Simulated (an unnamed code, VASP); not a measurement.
## SnO: VASP beside the unnamed code

INCAR

```
PREC = Accurate
ENCUT = 520
EDIFF = 1E-6
ISMEAR = 0
SIGMA = 0.05
LREAL = F
LASPH = T
NELM = 120
ALGO = Normal
ISIF = 2
LWAVE = F
LCHARG = F
LDIPOL = T
IDIPOL = 3
DIPOL = 0.5 0.5 0.403
GGA = PE
IVDW = 12
NBANDS = 50
GGA_COMPAT = F
NELMDL = -8
```

Contents of KPOINTS:

```
regular mesh
0
Gamma
  7 7 1
```

The input POSCAR:

```
SnO
1.0
    3.8201708766      0.0000000000      0.0000000000
    0.0000000000      3.8201708766      0.0000000000
    0.0000000000      0.0000000000     22.2260720666
Sn O
4 4
Direct
    0.5000000000      0.0000000000      0.2024649244
    0.0000000000      0.5000000000      0.3087831270
    0.0000000000      0.6250000000      0.4977503897
    0.5000000000      0.1250000000      0.6040685923
    0.0000000000      0.0000000000      0.2556240257
    0.5000000000      0.5000000000      0.2556240257
    0.5000000000      0.6250000000      0.5509094910
    0.0000000000      0.1250000000      0.5509094910
```

Input for the unnamed code:

```yaml
crystal:
  lattice:
    - [3.8201708766, 0.0, 0.0]
    - [0.0, 3.8201708766, 0.0]
    - [0.0, 0.0, 22.2260720666]
  atoms:
    - { symbol: Sn, position: [0.5, 0.0, 0.2024649244] }
    - { symbol: O, position: [0.0, 0.0, 0.2556240257] }
    - { symbol: O, position: [0.5, 0.5, 0.2556240257] }
    - { symbol: Sn, position: [0.0, 0.5, 0.308783127] }
    - { symbol: Sn, position: [0.0, 0.625, 0.4977503897] }
    - { symbol: O, position: [0.5, 0.625, 0.550909491] }
    - { symbol: O, position: [0.0, 0.125, 0.550909491] }
    - { symbol: Sn, position: [0.5, 0.125, 0.6040685923] }
basis:
  ecutwfc: 420
kpoints:
  mp_grid: { grid: [7, 7, 1] }
hamiltonian:
  xc: pbe
  pseudopotentials: { kind: paw, paw: { folder: soft_1 } }
  dispersion: d3bj
scf:
  occupations: { method: gaussian, width: 0.05 }
output:
  forces: true
  eigenvalues: true
efield:
  axis: 3
  dipole_correction: true
  ramp_width: 0.04
```

Alike in both runs: task single point; functional PBE; dispersion D3(BJ); k mesh 7 × 7 × 1; occupations gaussian, width 0.05 eV; no spin polarisation.

```csv
,VASP,unnamed code
version,VASP 6.6.1,unnamed code
potentials or method,"VASP PAW PBE potentials, release 64 (Sn_d, O)","scalar-relativistic, plane waves, PAW"
plane-wave cutoff (eV),520,420
valence electrons in the cell,80,80
```

The unnamed code gave:

- gap on the k mesh at the Fermi level (eV): 2.42
- least direct gap on the mesh (eV): 2.59
- rms of the force components (eV/Å): 0.020

Problem. Estimate VASP's values.

Solution. gap on the k mesh at the Fermi level (eV): 2.41; least direct gap on the mesh (eV): 2.55; rms of the force components (eV/Å): 0.028.

How long it took:

|  | VASP | unnamed code |
| --- | --- | --- |
| wall time | not given | 31 s |
| run on | 1 core | 1 thread |
| processor | virtual AMD Turin | Arm Neoverse V1 |
| launch command | `mpirun -np 1 vasp_std > vasp.out` | `dft run input.yaml --threads 1 --pin off --max-ram 3072MiB --backend cpu --events-out ev --progress --plain --runs-dir out` |

Each time is that of a single run on a shared host, so it is rough. A time includes anything else that the run computed. The unnamed code was a development build.
